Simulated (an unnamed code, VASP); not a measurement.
## Two plane-wave programs on AgS

File INCAR:

```
ALGO     = Normal         # electronic algorithm
EDIFF    = 1E-7           # SCF threshold, eV
EDIFFG   = -0.005         # ionic threshold
ENCUT    = 500            # plane-wave cutoff, eV
GGA      = PE             # functional
GGA_COMPAT= False        
IBRION   = 2              # ionic algorithm
ISIF     = 3              # what is computed and relaxed
ISMEAR   = 0              # smearing method
LASPH    = True           # aspherical terms in the spheres
LCHARG   = False          # write CHGCAR
LREAL    = False          # projectors in reciprocal space
LWAVE    = False          # write WAVECAR
NELM     = 120            # most SCF steps
NELMIN   = 4            
NSW      = 100            # ionic steps
PREC     = Accurate       # precision mode
SIGMA    = 0.1            # smearing width, eV
```

The input KPOINTS:

```
k-points
0
Gamma
  12 12 12
```

POSCAR

```
AgS
1.0
    0.0000000000      2.8479481078      2.8479481078
    2.8479481078      0.0000000000      2.8479481078
    2.8479481078      2.8479481078      0.0000000000
Ag S
1 1
Direct
    0.0000000000      0.0000000000      0.0000000000
    0.2500000000      0.2500000000      0.2500000000
```

Input for the unnamed code:

```yaml
crystal:
  lattice:
    - [0.0, 2.8479481095, 2.8479481095]
    - [2.8479481095, 0.0, 2.8479481095]
    - [2.8479481095, 2.8479481095, 0.0]
  atoms:
    - { symbol: Ag, position: [0.0, 0.0, 0.0] }
    - { symbol: S, position: [0.25, 0.25, 0.25] }
basis:
  ecutwfc: 420
kpoints:
  mp_grid: { grid: [12, 12, 12] }
hamiltonian:
  xc: pbe
scf:
  occupations: { method: gaussian, width: 0.1 }
output:
  forces: true
  stress: true
  eigenvalues: true
relax:
  adjacent_minimum: "off"
  f_tol: 0.005
  max_steps: 80
  cell: { stress_tol: 0.05 }
```

Alike in both runs: task relaxation of cell and atoms; functional PBE; k mesh 12 × 12 × 12; occupations gaussian, width 0.1 eV; no spin polarisation.

|  | VASP | unnamed code |
| --- | --- | --- |
| version | VASP 6.6.1 | unnamed code |
| potentials or method | VASP PAW PBE potentials, release 64 (Ag, S) | scalar-relativistic, plane waves, PAW |
| plane-wave cutoff (eV) | 500 | 420 |
| valence electrons in the cell | 17 | 25 |

The unnamed code gave:

```
gap on the k mesh at the Fermi level, each at its own relaxed structure (eV)  : none
relaxed volume (Å³/atom)                                                      : 23.10
relaxed length of the cell vector where the two differ most in proportion (Å) : 4.028
```

Question: What did VASP give for the same quantities?

Answer: gap on the k mesh at the Fermi level, each at its own relaxed structure (eV): none; relaxed volume (Å³/atom): 23.05; relaxed length of the cell vector where the two differ most in proportion (Å): 4.025.

A gap of «none» marks a metal or a gap that the smearing closes. VASP's potentials hold 17 valence electrons a cell and the unnamed code's 25, so a difference there can come from the potentials and not from the codes.
